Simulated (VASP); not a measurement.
SrZrO2:

```xyz
4
Lattice="4.1574 0.0000 0.0000 -2.0787 3.6005 0.0000 0.0000 0.0000 4.3445" Properties=species:S:1:pos:R:3 pbc="T T T"
Sr    0.0000    0.0000    0.0000
Zr    0.0000    0.0000    2.1722
O     0.0000    2.4003    0.0000
O     2.0787    1.2002    0.0000
```

The cell was generated, and may not be a known phase.

- Program: VASP 6.6.1
- Task: relaxation of cell and atoms
- Functional: PBE
- Potentials or basis: VASP PAW PBE potentials, release 64 (Sr_sv, Zr_sv, O)
- Cutoff: 600 eV
- k mesh: 4 × 4 × 3
- Occupations: gaussian, width 0.15 eV
- Spin: no spin polarisation

At the start: pressure 31.3 GPa; volume 16.26 Å³/atom.

Q: How do energy, volume and symmetry change on relaxing?

A: Over 7 steps the energy falls by 1068.5 meV/atom and the volume is 22.15 Å³/atom (+36.3 %); space group P6/mmm (No. 191, to 0.1 Å) before and after.

Step by step:
```tsv
step	energy change (eV)	largest force (eV/Å)	pressure (GPa)	volume (Å³)
1	0.0000	0.0000	31.26	65.03
2	-3.9325	0.0000	-4.83	96.94
3	-3.9325	0.0000	-5.06	97.50
4	-4.2661	0.0000	0.01	88.80
5	-4.2705	0.0000	-0.66	89.61
6	-4.2703	0.0000	-0.79	89.77
7	-4.2739	0.0000	-0.04	88.61
```

Final structure:
```xyz
4
Lattice="4.0769 0.0000 0.0000 -2.0385 3.5307 0.0000 0.0000 0.0000 6.1556" Properties=species:S:1:pos:R:3 pbc="T T T"
Sr    2.0385    3.5307    0.0000
Zr    2.0385    3.5307    3.0778
O     0.0000    2.3538    0.0000
O     2.0385    1.1769    0.0000
```

Caveat: the k points lie up to 0.44 Å⁻¹ apart in the final cell, too coarse for converged energies and pressures of a metal; the volume moved by over 15 % at a fixed basis, so the end points are rough.

Time and hardware: the PBE cell relaxation behind this (4 atoms in its input) took 1.7 min (wall time) on one MPI rank of Intel Xeon 8481C. The command was `mpirun -np 1 vasp_std > vasp.out`. The host was shared with other jobs.
